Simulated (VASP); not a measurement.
Wanted: the native input for a VASP 6.6.1 run.

```
Task                   : single point
Functional             : PBE
Dispersion             : D3(BJ)
Potentials or basis    : VASP PAW PBE potentials, release 64 (Mg, Se)
Cutoff                 : 520 eV
k mesh                 : 6 × 6 × 1
Occupations            : gaussian, width 0.02 eV
Spin                   : no spin polarisation
Dipole correction      : yes
Further INCAR settings : ALGO = Normal; EDIFF = 1e-06; NBANDS = 11; NELMDL = -8
```

The structure of MgSe lies in POSCAR:

```
MgSe
1.0
    3.9730000000      0.0000000000      0.0000000000
   -1.9865000000      3.4407189292      0.0000000000
    0.0000000000      0.0000000000     28.0000000000
Mg Se
1 1
Direct
    0.3333333333      0.6666666667      0.5025535714
    0.6666666667      0.3333333333      0.4974464286
```

One way to write it, as run:

INCAR

```
SYSTEM = MgSe
ALGO = Normal
DIPOL = 0.5 0.5 0.500
EDIFF = 1E-6
ENCUT = 520
GGA = PE
GGA_COMPAT = .FALSE.
IDIPOL = 3
ISIF = 2
ISMEAR = 0
IVDW = 12
LASPH = .TRUE.
LCHARG = .FALSE.
LDIPOL = .TRUE.
LREAL = .FALSE.
LWAVE = .FALSE.
NBANDS = 11
NELM = 120
NELMDL = -8
PREC = Accurate
SIGMA = 0.02
```

KPOINTS

```
k-points
0
G
  6 6 1
  0 0 0
```

Potentials or basis: VASP PAW PBE potentials, release 64 (Mg, Se).

Launch:

```sh
$ cat potpaw_PBE.64/Mg/POTCAR potpaw_PBE.64/Se/POTCAR > POTCAR
$ mpirun -np 1 vasp_std > vasp.out
```

It gave:

- Largest force: 0.178 eV/Å
- Band gap on the k mesh: 3.62 eV (least direct gap 3.85 eV)
- Dispersion energy per atom: -0.145 eV

Wall time 2.3 min on 1 thread of Intel Xeon 8259CL (shared host), peak memory 0.45 GiB.
